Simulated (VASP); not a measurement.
Set up this calculation in VASP 6.6.1, as the native input.

| Item | Value |
| --- | --- |
| Task | single point |
| Functional | LDA |
| Potentials or basis | VASP PAW LDA potentials, release 64 (Cr_pv) |
| Cutoff | 520 eV |
| k mesh | 16 × 16 × 16 |
| Occupations | gaussian, width 0.1 eV |
| Spin | no spin polarisation |
| Dipole correction | no |
| Further INCAR settings | ALGO = Normal; EDIFF = 1e-06; NBANDS = 12 |

The structure of Cr lies in POSCAR:

```
Cr
1.0
   -1.4419500000      1.4419500000      1.4419500000
    1.4419500000     -1.4419500000      1.4419500000
    1.4419500000      1.4419500000     -1.4419500000
Cr
1
Direct
    0.0000000000      0.0000000000      0.0000000000
```

The input as run:

INCAR

```
SYSTEM = Cr
  PREC = Accurate
  ENCUT = 520
  EDIFF = 1E-6
  ISMEAR = 0
  SIGMA = 0.1
  LREAL = .FALSE.
  LASPH = .TRUE.
  NELM = 80
  ALGO = Normal
  ISIF = 2
  LWAVE = .FALSE.
  LCHARG = .TRUE.
  LELF = .TRUE.
  LVHAR = .TRUE.
  NBANDS = 12
```

KPOINTS

```
regular mesh
0
G
  16 16 16
  0 0 0
```

Potentials or basis: VASP PAW LDA potentials, release 64 (Cr_pv).

Run with:

```sh
$ cat potpaw_LDA.64/Cr_pv/POTCAR > POTCAR
$ mpirun -np 1 vasp_std > vasp.out
```

Results of the run:

- Pressure: -24.5 GPa
- Band gap on the k mesh: zero (band 6 reaches 12.59 eV, above the bottom of band 7 at 9.38 eV)

Caveat: the run has no spin polarisation.

Run time: 13 s on 1 thread of Intel(R) Xeon(R) Platinum 8259CL CPU @ 2.50GHz (Skylake/Cascade Lake) (shared host), peak memory 0.13 GiB.
